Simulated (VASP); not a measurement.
# SiGe in VASP: further runs

SiGe is run at these levels: LDA; tasks: single point.

Program: VASP 6.6.1. These are calculated values, not measurements. Logs are shortened: lines on timing, memory, paths and dates and some standing lists are left out, and cuts for length are marked.

## (1) The cell of the first run

The cell holds a slab with vacuum, 2 atoms: a = 3.831 Å, b = 3.831 Å, c = 28.000 Å, α = 90.00°, β = 90.00°, γ = 120.00°.

## (2) Single point, LDA

Contents of INCAR:

```
ALGO = Normal ; DIPOL = 0.5 0.5 0.500
EDIFF = 1E-6 ; ENCUT = 410
GGA = CA ; GGA_COMPAT = F
IDIPOL = 3 ; ISIF = 2
ISMEAR = 0 ; LASPH = T
LCHARG = F ; LDIPOL = T
LREAL = F ; LWAVE = F
NBANDS = 16 ; NELM = 120
NELMDL = -8 ; PREC = Accurate
SIGMA = 0.1
```

Contents of KPOINTS:

```
k-points
0
Gamma
  12 12 1
```

Contents of POSCAR:

```
SiGe
1.0
    3.8310000000      0.0000000000      0.0000000000
   -1.9155000000      3.3177433219      0.0000000000
    0.0000000000      0.0000000000     28.0000000000
Si Ge
1 1
Direct
    0.3333333333      0.6666666667      0.5153035714
    0.6666666667      0.3333333333      0.4846964286
```

Potentials or basis: VASP PAW LDA potentials, release 64 (Si, Ge_d).

On the command line:

```console
cat potpaw_LDA.64/Si/POTCAR potpaw_LDA.64/Ge_d/POTCAR > POTCAR
mpirun -np 1 vasp_std > vasp.out
```

OUTCAR:

```text
EDIFF = 1E-6
   ENCUT = 410
   GGA = CA
   ISIF = 2
   ISMEAR = 0
   LASPH = T
   LREAL = F
   NELM = 120
   NELMDL = -8
   PREC = Accurate

 ion  position               nearest neighbor table
   1  0.333  0.667  0.515-   2 2.37   2 2.37   2 2.37
   2  0.667  0.333  0.485-   1 2.37   1 2.37   1 2.37

  LATTYP: Found a hexagonal cell.
 ALAT       =     3.8310000000
 C/A-ratio  =     7.3087966588

  Lattice vectors:

 A1 = (   3.8310000000,   0.0000000000,   0.0000000000)
 A2 = (  -1.9155000000,   3.3177433219,   0.0000000000)
 A3 = (   0.0000000000,   0.0000000000,  28.0000000000)

Analysis of symmetry for initial positions (statically):
=====================================================================
 Subroutine PRICEL returns:
 Original cell was already a primitive cell.

 Routine SETGRP: Setting up the symmetry group for a
 hexagonal supercell.

 Subroutine GETGRP returns: Found  6 space group operations
 (whereof  6 operations were pure point group operations)
 out of a pool of 24 trial point group operations.

The static configuration has the point symmetry C_3v.

Analysis of symmetry for dynamics (positions and initial velocities):
=====================================================================
 Subroutine PRICEL returns:
 Original cell was already a primitive cell.

 Routine SETGRP: Setting up the symmetry group for a
 hexagonal supercell.

 Subroutine GETGRP returns: Found  6 space group operations
 (whereof  6 operations were pure point group operations)
 out of a pool of 24 trial point group operations.

The dynamic configuration has the point symmetry C_3v.

 Subroutine INISYM returns: Found  6 space group operations
 (whereof  6 operations are pure point group operations),
 and found     1 'primitive' translations

----------------------------------------------------------------------------------------

                                     Primitive cell

  volume of cell :     355.8877

  direct lattice vectors                    reciprocal lattice vectors
     3.831000000  0.000000000  0.000000000     0.261028452  0.150704847  0.000000000
    -1.915500000  3.317743322  0.000000000     0.000000000  0.301409694  0.000000000
     0.000000000  0.000000000 28.000000000     0.000000000  0.000000000  0.035714286

  length of vectors
     3.831000000  3.831000000 28.000000000     0.301409694  0.301409694  0.035714286

  position of ions in fractional coordinates (direct lattice)
     0.333333333  0.666666667  0.515303571
     0.666666667  0.333333333  0.484696429

[... 78 lines left out ...]
   POTIM  = 0.5000    time-step for ionic-motion
   TEBEG  =    0.0;   TEEND  =   0.0 temperature during run
   PSTRESS=    0.0 pullay stress
   NELECT =      18.0000    total number of electrons
   NUPDOWN=      -1.0000    fix difference up-down
   EMIN   =  10.00;   EMAX   =-10.00  energy-range for DOS
   EFERMI =   0.00;   METHOD = LEGACY
   ISMEAR =     0;   SIGMA  =   0.10  broadening in eV -4-tet -1-fermi 0-gaus
   EFERMI_NEDOS =   21; number of points for ismear=-14 and -15
   IALGO  =     38    algorithm
   IMIX   =      4    mixing-type and parameters
     AMIX     =   0.40;   BMIX     =  1.00
     AMIX_MAG =   1.60;   BMIX_MAG =  1.00
  volume/ion in A,a.u.               =     177.94      1200.82
  Fermi-wavevector in a.u.,A,eV,Ry     =   0.605426  1.144090  4.987095  0.366541
  Thomas-Fermi vector in A             =   1.659146
   LORBIT       =      0    0 simple, 1 ext, 2 COOP (PROOUT), +10 PAW based schemes
   GGA     = CA    functional components
   LHFCALC =     F    Hartree Fock is set to
   AEXX    =    0.0000 exact exchange contribution
   IVDW    =     0    specifies the selected vdW correction
   LEPSILON=     F    determine dielectric tensor
   LRPA    =     F    only Hartree local field effects (RPA)
 non-spin polarized calculation
 Gauss-broadening in eV      SIGMA  =   0.10
  energy-cutoff  :      410.00
  volume of cell :      355.89
 maximum number of plane-waves:      6741
 NGX is ok and might be reduce to    28
   NGX = 13   NGY = 13   NGZ = 93

 dipolmoment           0.000000      0.000000     -0.000218 electrons x Angstroem

 number of electron      18.0000002 magnetization

 dipolmoment           0.000000      0.000000      0.000950 electrons x Angstroem

 Free energy of the ion-electron system (eV)
  ---------------------------------------------------
  ext. energy  EPLUGINS =         0.00000000
  ---------------------------------------------------
  free energy    TOTEN  =        -9.59122646 eV

  energy without entropy =       -9.58996540  energy(sigma->0) =       -9.59059593

 E-fermi :  -3.4637     XC(G=0):  -1.7134

 val. band max:       -3.5786234315   @ k =   0.0833   0.0000   0.0000
 cond. band min:      -3.3990814778   @ k =   0.0000   0.0000   0.0000
 fundamental gap:      0.1795419536
 Fermi energy:        -3.4637465962

 k-point     1 :       0.0000    0.0000    0.0000
  band No.  band energies     occupation
      1     -27.6812      2.00000
      2     -27.6533      2.00000
      3     -27.6533      2.00000
      4     -27.5825      2.00000
      5     -27.5825      2.00000
      6     -14.4963      2.00000
[... 338 lines left out ...]
      3     -27.6557      2.00000
      4     -27.5788      2.00000
      5     -27.5750      2.00000
      6     -11.5671      2.00000
[... 8 lines left out ...]
     15       3.8073      0.00000
     16       4.4011      0.00000

------------------------ aborting loop because EDIFF is reached ----------------------------------------

 vacuum level on the upper side and lower side of the slab       (xc-potential included)        -0.003        -0.017

  FORCE on cell =-STRESS in cart. coord.  units (eV):
  Direction    XX          YY          ZZ          XY          YZ          ZX
  --------------------------------------------------------------------------------------
  -------------------------------------------------------------------------------------
  Total       -0.3836356     -0.3836356     -1.0366347      0.0000000      0.0000000      0.0000000
  in kB       -1.7270960     -1.7270960     -4.6668449      0.0000000      0.0000000      0.0000000
  external PRESSURE =      -2.7070123 kB  Pullay stress =       0.0000000 kB

 VOLUME and BASIS-vectors are now :
 -----------------------------------------------------------------------------
  energy-cutoff  :      410.00
  volume of cell :      355.89
      direct lattice vectors                 reciprocal lattice vectors
     3.831000000  0.000000000  0.000000000     0.261028452  0.150704847  0.000000000
    -1.915500000  3.317743322  0.000000000     0.000000000  0.301409694  0.000000000
     0.000000000  0.000000000 28.000000000     0.000000000  0.000000000  0.035714286

 POSITION                                       TOTAL-FORCE (eV/Angst)
 -----------------------------------------------------------------------------------
     -0.00000      2.21183     14.42850        -0.000000      0.000000     -1.141639
      1.91550      1.10591     13.57150         0.000000     -0.000000      1.141639
 -----------------------------------------------------------------------------------
    total drift:                                0.000001     -0.000000      0.000688

  FREE ENERGIE OF THE ION-ELECTRON SYSTEM (eV)
  ---------------------------------------------------
  free  energy   TOTEN  =        -9.5912264636 eV

  energy  without entropy=       -9.5899653959  energy(sigma->0) =       -9.59059593

 vacuum level on the upper side and lower side of the slab         1.141         1.128
```

It took 3.9 min on 1 thread of Intel Xeon (Emerald Rapids), shared host; peak memory 0.33 GiB.

What came out:

| Property | Result |
| --- | --- |
| Free energy | -9.5912 eV |
| Largest force | 1.142 eV/Å |
| Band gap on the k mesh | zero (bands 9 and 10 overlap by 0.21 eV) |

Forces in eV/Å, atoms in the order of the input:
```
Si   0.000  0.000 -1.142
Ge   0.000  0.000  1.142
```

[end of part 1 of 2]

The gap in the log of VASP goes by the Fermi energy; the results here count the filled bands.